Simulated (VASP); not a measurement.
Here is a VASP 6.6.1 calculation.

INCAR

```
PREC = Accurate
ENCUT = 520
EDIFF = 1E-6
ISMEAR = 0
SIGMA = 0.02
LREAL = False
LASPH = True
NELM = 100
ALGO = Normal
ISIF = 2
LWAVE = False
LCHARG = True
GGA = PE
LELF = True
LVHAR = True
NBANDS = 41
```

The input KPOINTS:

```
regular mesh
0
Gamma
  6 6 6
```

Contents of POSCAR:

```
Na6BiP
1.0
    0.0000000000      5.8046584732      5.8046584732
    5.8046584732      0.0000000000      5.8046584732
    5.8046584732      5.8046584732      0.0000000000
Na Bi P
6 1 1
Direct
    0.7640216637      0.7640216637      0.2359783363
    0.2359783363      0.2359783363      0.7640216637
    0.7640216637      0.2359783363      0.7640216637
    0.7640216637      0.2359783363      0.2359783363
    0.2359783363      0.7640216637      0.7640216637
    0.2359783363      0.7640216637      0.2359783363
    0.5000000000      0.5000000000      0.5000000000
    0.0000000000      0.0000000000      0.0000000000
```

Potentials or basis: VASP PAW PBE potentials, release 64 (Na_pv, Bi_d, P).

The run is started by

```bash
$ cat potpaw_PBE.64/Na_pv/POTCAR potpaw_PBE.64/Bi_d/POTCAR potpaw_PBE.64/P/POTCAR > POTCAR
$ mpirun -np 1 vasp_std > vasp.out
```

Q: Predict the band gap on the k mesh.

A: 0.39 eV (least direct gap 0.54 eV).

Q: What does it give for the largest force?

A: 0.012 eV/Å.

Forces in eV/Å, atoms in the order of the input:
```
Na   0.000  0.000 -0.012
Na   0.000  0.000  0.012
Na   0.000 -0.012  0.000
Na   0.012  0.000  0.000
Na  -0.012  0.000  0.000
Na   0.000  0.012  0.000
Bi   0.000  0.000  0.000
P    0.000  0.000  0.000
```

Caveat: spin-orbit coupling is left out, which moves the levels of the heavy elements. A k mesh can miss the band edges.

Time and hardware: the PBE single point behind this (8 atoms in its input) took 6.2 min of wall time on one MPI rank of Intel Xeon Platinum 8488C (Sapphire Rapids). The host was shared with other jobs, which can slow a run.
